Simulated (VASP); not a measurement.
# NaCl (Fm-3m) in VASP: notebook

Runs on NaCl. Level: LDA. Tasks: single point, relaxation of cell and atoms.

All numbers are computed with VASP 6.6.1; they aren't measurements. Logs are shortened: lines on timing, memory, paths and dates and some standing lists are left out, and cuts for length are marked.

### Step 1. The cell of the first run

Symmetry: Fm-3m, No. 225, cubic system. Conventional cell: a = 5.462 Å, b = 5.462 Å, c = 5.462 Å, α = 90.00°, β = 90.00°, γ = 90.00°. Na (site symmetry m-3m) has 6 Cl at 2.73 Å within 3.6 Å. Cl (site symmetry m-3m) has 6 Na at 2.73 Å within 3.6 Å.

### Step 2. Single point, LDA

INCAR

```
SYSTEM = NaCl
  PREC = Accurate
  ENCUT = 500
  EDIFF = 1E-6
  ISMEAR = 0
  SIGMA = 0.02
  LREAL = .False.
  LASPH = .True.
  NELM = 120
  ALGO = Normal
  ISIF = 2
  LWAVE = .False.
  LCHARG = .False.
  NBANDS = 14
  GGA_COMPAT = .False.
```

KPOINTS

```
Automatic mesh
0
Gamma
  12 12 12
  0 0 0
```

POSCAR

```
NaCl
1.0
    0.0000000000      2.7311225819      2.7311225819
    2.7311225819      0.0000000000      2.7311225819
    2.7311225819      2.7311225819      0.0000000000
Na Cl
1 1
Direct
    0.0000000000      0.0000000000      0.0000000000
    0.5000000000      0.5000000000      0.5000000000
```

Potentials or basis: VASP PAW LDA potentials, release 64 (Na_pv, Cl).

Launch:

```
$ cat potpaw_LDA.64/Na_pv/POTCAR potpaw_LDA.64/Cl/POTCAR > POTCAR
$ mpirun -np 1 vasp_std > vasp.out
```

OUTCAR:

```text
SYSTEM = NaCl
   PREC = Accurate
   ENCUT = 500
   EDIFF = 1E-6
   ISMEAR = 0
   LREAL = .False.
   LASPH = .True.
   NELM = 120
   ISIF = 2

 ion  position               nearest neighbor table
   1  0.000  0.000  0.000-
   2  0.500  0.500  0.500-

  LATTYP: Found a face centered cubic cell.
 ALAT       =     5.4622451638

  Lattice vectors:

 A1 = (   0.0000000000,   2.7311225819,   2.7311225819)
 A2 = (   2.7311225819,   0.0000000000,   2.7311225819)
 A3 = (   2.7311225819,   2.7311225819,   0.0000000000)

Analysis of symmetry for initial positions (statically):
=====================================================================
 Subroutine PRICEL returns:
 Original cell was already a primitive cell.

 Routine SETGRP: Setting up the symmetry group for a
 face centered cubic supercell.

 Subroutine GETGRP returns: Found 48 space group operations
 (whereof 48 operations were pure point group operations)
 out of a pool of 48 trial point group operations.

The static configuration has the point symmetry O_h .

Analysis of symmetry for dynamics (positions and initial velocities):
=====================================================================
 Subroutine PRICEL returns:
 Original cell was already a primitive cell.

 Routine SETGRP: Setting up the symmetry group for a
 face centered cubic supercell.

 Subroutine GETGRP returns: Found 48 space group operations
 (whereof 48 operations were pure point group operations)
 out of a pool of 48 trial point group operations.

The dynamic configuration has the point symmetry O_h .

 Subroutine INISYM returns: Found 48 space group operations
 (whereof 48 operations are pure point group operations),
 and found     1 'primitive' translations

----------------------------------------------------------------------------------------

                                     Primitive cell

  volume of cell :      40.7431

  direct lattice vectors                    reciprocal lattice vectors
     0.000000000  2.731122582  2.731122582    -0.183074902  0.183074902  0.183074902
     2.731122582  0.000000000  2.731122582     0.183074902 -0.183074902  0.183074902
     2.731122582  2.731122582  0.000000000     0.183074902  0.183074902 -0.183074902

  length of vectors
     3.862390596  3.862390596  3.862390596     0.317095032  0.317095032  0.317095032

  position of ions in fractional coordinates (direct lattice)
     0.000000000  0.000000000  0.000000000
     0.500000000  0.500000000  0.500000000

  ion indices of the primitive-cell ions
   primitive index   ion index
                 1           1
                 2           2

----------------------------------------------------------------------------------------

 KPOINTS: Automatic mesh

Automatic generation of k-mesh.
 Grid dimensions read from file:
 generate k-points for:   12   12   12

 Generating k-lattice:

  Cartesian coordinates                     Fractional coordinates (reciprocal lattice)
    -0.015256242  0.015256242  0.015256242     0.083333333  0.000000000  0.000000000
     0.015256242 -0.015256242  0.015256242     0.000000000  0.083333333  0.000000000
     0.015256242  0.015256242 -0.015256242     0.000000000  0.000000000  0.083333333

  Length of vectors
     0.026424586  0.026424586  0.026424586

  Shift w.r.t. Gamma in fractional coordinates (k-lattice)
     0.000000000  0.000000000  0.000000000

 Subroutine IBZKPT returns following result:
 ===========================================

 Found     72 irreducible k-points:

 Following reciprocal coordinates:
            Coordinates               Weight
  0.000000  0.000000  0.000000      1.000000
  0.083333  0.000000  0.000000      8.000000
  0.166667  0.000000  0.000000      8.000000
  0.250000  0.000000  0.000000      8.000000
  0.333333  0.000000  0.000000      8.000000
  0.416667  0.000000  0.000000      8.000000
[... 16 lines left out ...]
  0.500000  0.166667  0.000000     24.000000
 -0.416667  0.166667  0.000000     24.000000
 [... further k-points ...]
   k-points           NKPTS =     72   k-points in BZ     NKDIM =     72   number of bands    NBANDS=     14
   number of dos      NEDOS =    301   number of ions     NIONS =      2
   total plane-waves  NPLWV =  21952
   dimension x,y,z NGX =    28 NGY =   28 NGZ =   28
   dimension x,y,z NGXF=    56 NGYF=   56 NGZF=   56
   ions per type =               1   1
   NGX,Y,Z   is equivalent  to a cutoff of  12.05, 12.05, 12.05 a.u.
   NGXF,Y,Z  is equivalent  to a cutoff of  24.10, 24.10, 24.10 a.u.
 SYSTEM =  NaCl
   PREC   = accura    normal or accurate (medium, high low for compatibility)
   ISTART =      0    job   : 0-new  1-cont  2-samecut
   ICHARG =      2    charge: 1-file 2-atom 10-const
   ISPIN  =      1    spin polarized calculation?
   LNONCOLLINEAR =      F non collinear calculations
   LSORBIT =      F    spin-orbit coupling
   LASPH  =      T    aspherical Exc in radial PAW
   ENCUT  =  500.0 eV  36.75 Ry    6.06 a.u.   7.04  7.04  7.04*2*pi/ulx,y,z
   NELM   =    120;   NELMIN=  2; NELMDL= -5     # of ELM steps
   EDIFF  = 0.1E-05   stopping-criterion for ELM
   LREAL  =      F    real-space projection
   EDIFFG = 0.1E-04   stopping-criterion for IOM
   NSW    =      0    number of steps for IOM
   IBRION =     -1    ionic relax: 0-MD 1-quasi-New 2-CG
   NFREE  =      0    steps in history (QN), initial steepest desc. (CG)
   ISIF   =      2    stress and relaxation
   ISYM   =      2    0-nonsym 1-usesym 2-fastsym
   POTIM  = 0.5000    time-step for ionic-motion
   TEBEG  =    0.0;   TEEND  =   0.0 temperature during run
   PSTRESS=    0.0 pullay stress
   NELECT =      14.0000    total number of electrons
   NUPDOWN=      -1.0000    fix difference up-down
   EMIN   =  10.00;   EMAX   =-10.00  energy-range for DOS
   EFERMI =   0.00;   METHOD = LEGACY
   ISMEAR =     0;   SIGMA  =   0.02  broadening in eV -4-tet -1-fermi 0-gaus
   EFERMI_NEDOS =   21; number of points for ismear=-14 and -15
   IALGO  =     38    algorithm
   IMIX   =      4    mixing-type and parameters
     AMIX     =   0.40;   BMIX     =  1.00
     AMIX_MAG =   1.60;   BMIX_MAG =  1.00
  volume/ion in A,a.u.               =      20.37       137.47
  Fermi-wavevector in a.u.,A,eV,Ry     =   1.146656  2.166865 17.889198  1.314819
  Thomas-Fermi vector in A             =   2.283339
   LORBIT       =      0    0 simple, 1 ext, 2 COOP (PROOUT), +10 PAW based schemes
   GGA     = CA    functional components
   LHFCALC =     F    Hartree Fock is set to
   AEXX    =    0.0000 exact exchange contribution
   IVDW    =     0    specifies the selected vdW correction
   LEPSILON=     F    determine dielectric tensor
   LRPA    =     F    only Hartree local field effects (RPA)
 non-spin polarized calculation
 Gauss-broadening in eV      SIGMA  =   0.02
  energy-cutoff  :      500.00
  volume of cell :       40.74
 maximum number of plane-waves:      1056
   NGX = 15   NGY = 15   NGZ = 15

 number of electron      14.0000004 magnetization

 Free energy of the ion-electron system (eV)
  ---------------------------------------------------
  ext. energy  EPLUGINS =         0.00000000
  ---------------------------------------------------
  free energy    TOTEN  =        -7.38901288 eV

  energy without entropy =       -7.38901288  energy(sigma->0) =       -7.38901288

 E-fermi :  -0.1944     XC(G=0):  -9.1431

 val. band max:       -0.3499331873   @ k =   0.0000   0.0000   0.0000
 cond. band min:       4.7357061928   @ k =   0.0000   0.0000   0.0000
 fundamental gap:      5.0856393801
 Fermi energy:        -0.1944004054

 k-point     1 :       0.0000    0.0000    0.0000
  band No.  band energies     occupation
      1     -20.9768      2.00000
      2     -20.9768      2.00000
      3     -20.9768      2.00000
      4     -13.1771      2.00000
      5      -0.3499      2.00000
      6      -0.3499      2.00000
      7      -0.3499      2.00000
      8       4.7357      0.00000
      9      10.5803      0.00000
     10      10.5803      0.00000
     11      10.5803      0.00000
     12      12.9395      0.00000
     13      12.9395      0.00000
     14      14.4694      0.00000

 k-point     2 :       0.0833    0.0000    0.0000
  band No.  band energies     occupation
      1     -20.9801      2.00000
      2     -20.9770      2.00000
      3     -20.9770      2.00000
      4     -13.1475      2.00000
      5      -0.5687      2.00000
      6      -0.3739      2.00000
      7      -0.3739      2.00000
      8       5.0011      0.00000
      9      10.2827      0.00000
     10      10.6878      0.00000
     11      10.6878      0.00000
     12      12.7981      0.00000
     13      12.7981      0.00000
     14      15.0206      0.00000

 k-point     3 :       0.1667    0.0000    0.0000
  band No.  band energies     occupation
      1     -20.9892      2.00000
      2     -20.9776      2.00000
      3     -20.9776      2.00000
      4     -13.0654      2.00000
      5      -1.0900      2.00000
      6      -0.4385      2.00000
      7      -0.4385      2.00000
      8       5.6282      0.00000
      9       9.7875      0.00000
     10      10.9103      0.00000
     11      10.9103      0.00000
     12      12.6265      0.00000
     13      12.6265      0.00000
     14      15.8117      0.00000

 k-point     4 :       0.2500    0.0000    0.0000
  band No.  band energies     occupation
      1     -21.0014      2.00000
      2     -20.9784      2.00000
      3     -20.9784      2.00000
      4     -12.9497      2.00000
      5      -1.6901      2.00000
      6      -0.5237      2.00000
      7      -0.5237      2.00000
      8       6.2699      0.00000
      9       9.5775      0.00000
     10      10.9518      0.00000
     11      10.9518      0.00000
     12      12.9223      0.00000
     13      12.9223      0.00000
     14      15.5655      0.00000

 k-point     5 :       0.3333    0.0000    0.0000
  band No.  band energies     occupation
      1     -21.0136      2.00000
      2     -20.9792      2.00000
      3     -20.9792      2.00000
      4     -12.8295      2.00000
      5      -2.2138      2.00000
      6      -0.6059      2.00000
      7      -0.6059      2.00000
      8       6.6218      0.00000
      9       9.8702      0.00000
     10      10.7799      0.00000
     11      10.7799      0.00000
[... 276 lines left out ...]
 k-point    22 :       0.4167    0.1667    0.0000
  band No.  band energies     occupation
      1     -21.0132      2.00000
      2     -20.9837      2.00000
      3     -20.9828      2.00000
      4     -12.7547      2.00000
      5      -2.2509      2.00000
      6      -0.9291      2.00000
      7      -0.7785      2.00000
      8       7.3186      0.00000
      9       9.3055      0.00000
     10       9.9032      0.00000
     11      11.3894      0.00000
     12      13.6498      0.00000
     13      15.4231      0.00000
     14      16.8527      0.00000

 k-point    23 :       0.5000    0.1667    0.0000
  band No.  band energies     occupation
      1     -21.0184      2.00000
      2     -20.9856      2.00000
      3     -20.9824      2.00000
      4     -12.6920      2.00000
      5      -2.4541      2.00000
      6      -1.0553      2.00000
      7      -0.7894      2.00000
      8       7.3958      0.00000
      9       9.6048      0.00000
     10      10.0792      0.00000
     11      11.1962      0.00000
     12      14.3818      0.00000
     13      16.1825      0.00000
     14      16.7606      0.00000

 k-point    24 :      -0.4167    0.1667    0.0000
  band No.  band energies     occupation
      1     -21.0191      2.00000
      2     -20.9870      2.00000
      3     -20.9814      2.00000
      4     -12.6818      2.00000
      5      -2.4773      2.00000
      6      -1.1240      2.00000
      7      -0.7564      2.00000
      8       7.4508      0.00000
      9       9.6271      0.00000
     10      10.2600      0.00000
     11      11.1024      0.00000
     12      14.8924      0.00000
     13      14.9674      0.00000
     14      16.5495      0.00000

 [... further k-points ...]

------------------------ aborting loop because EDIFF is reached ----------------------------------------

  FORCE on cell =-STRESS in cart. coord.  units (eV):
  Direction    XX          YY          ZZ          XY          YZ          ZX
  --------------------------------------------------------------------------------------
  -------------------------------------------------------------------------------------
  Total        0.0104098      0.0104098      0.0104098     -0.0000000      0.0000000      0.0000000
  in kB        0.4093554      0.4093554      0.4093554     -0.0000000      0.0000000      0.0000000
  external PRESSURE =       0.4093554 kB  Pullay stress =       0.0000000 kB

 VOLUME and BASIS-vectors are now :
 -----------------------------------------------------------------------------
  energy-cutoff  :      500.00
  volume of cell :       40.74
      direct lattice vectors                 reciprocal lattice vectors
     0.000000000  2.731122582  2.731122582    -0.183074902  0.183074902  0.183074902
     2.731122582  0.000000000  2.731122582     0.183074902 -0.183074902  0.183074902
     2.731122582  2.731122582  0.000000000     0.183074902  0.183074902 -0.183074902

 POSITION                                       TOTAL-FORCE (eV/Angst)
 -----------------------------------------------------------------------------------
      0.00000      0.00000      0.00000        -0.000000     -0.000000     -0.000000
      2.73112      2.73112      2.73112         0.000000      0.000000      0.000000
 -----------------------------------------------------------------------------------
    total drift:                                0.000000      0.000000      0.000000

  FREE ENERGIE OF THE ION-ELECTRON SYSTEM (eV)
  ---------------------------------------------------
  free  energy   TOTEN  =        -7.3890128774 eV

  energy  without entropy=       -7.3890128774  energy(sigma->0) =       -7.38901288
```

It took 24 s on 1 thread of Intel Xeon (Emerald Rapids), shared host; peak memory 0.15 GiB.

What came out:

```yaml
Free_energy: -7.3890 eV
Pressure: 0.0 GPa
Band_gap_on_the_k_mesh: 5.09 eV
```

A k mesh can miss the band edges.

### Step 3. Relaxation of cell and atoms, LDA, target pressure 18 GPa, at which the enthalpy is minimised

This run uses another cell than the first one, of 13.94 Å³/atom.

INCAR

```
  ALGO = Normal
  EDIFF = 1E-7
  EDIFFG = -0.004
  ENCUT = 500
  GGA_COMPAT = False
  IBRION = 2
  ISIF = 3
  ISMEAR = 0
  LASPH = True
  LCHARG = False
  LREAL = False
  LWAVE = False
  NELM = 120
  NELMIN = 4
  NSW = 70
  PREC = Accurate
  PSTRESS = 180.0
  SIGMA = 0.02
```

KPOINTS

```
k-points
0
Gamma
  12 12 12
```

POSCAR

```
NaCl
1.0
    0.0000000000      2.4067767163      2.4067767163
    2.4067767163      0.0000000000      2.4067767163
    2.4067767163      2.4067767163      0.0000000000
Na Cl
1 1
Direct
    0.0000000000      0.0000000000      0.0000000000
    0.5000000000      0.5000000000      0.5000000000
```

Potentials or basis: VASP PAW LDA potentials, release 64 (Na_pv, Cl).

Launch:

```
$ cat potpaw_LDA.64/Na_pv/POTCAR potpaw_LDA.64/Cl/POTCAR > POTCAR
$ mpirun -np 1 vasp_std > vasp.out
```

Run time: 65 s. Hardware: 1 thread of Intel Xeon (Emerald Rapids), shared host; peak memory 0.15 GiB.

The run converged. Its results:

- Free energy: -6.9473 eV
- Relaxed volume: 15.34 Å³/atom
- Relaxed cell: a = 3.514 Å, b = 3.514 Å, c = 3.514 Å, α = 60.00°, β = 60.00°, γ = 60.00°
- Space group after relaxing (to 0.1 Å): Fm-3m (No. 225)
- Energy change on relaxing (the run minimises the enthalpy): -206.0 meV/atom
- Ionic steps: 3
- Pressure after relaxing: 18.0 GPa
- Band gap on the k mesh: 6.63 eV

Step by step:
```
step  energy change (eV)  largest force (eV/Å)  pressure (GPa)  volume (Å³)
   1              0.0000                0.0000           30.24        27.88
   2             -0.5765                0.0000           12.66        32.40
   3             -0.4119                0.0000           17.99        30.67
```

Final structure:
```yaml
crystal:
  lattice:
    - [0.00000, 2.48449, 2.48449]
    - [2.48449, 0.00000, 2.48449]
    - [2.48449, 2.48449, 0.00000]
  atoms:
    - { symbol: Na, position: [0.00000, 0.00000, 0.00000] }
    - { symbol: Cl, position: [0.50000, 0.50000, 0.50000] }
```

Levels at points of the mesh, in eV from the valence-band top:
```
           k point  band 4  band 5  band 6  band 7  band 8  band 9  band 10  band 11
(0.00, 0.00, 0.00)  -13.86    0.00    0.00    0.00    6.63   10.96    10.96    10.96
(0.50, 0.00, 0.00)  -12.81   -3.54   -0.60   -0.60    7.45   11.47    11.47    13.67
(0.50, 0.50, 0.00)  -12.80   -3.02   -1.10   -1.10    7.02    8.21    14.03    16.42
```

Caveat: the cell is relaxed towards a set pressure, so the run minimises the enthalpy, not the energy.

[end of part 1 of 2]
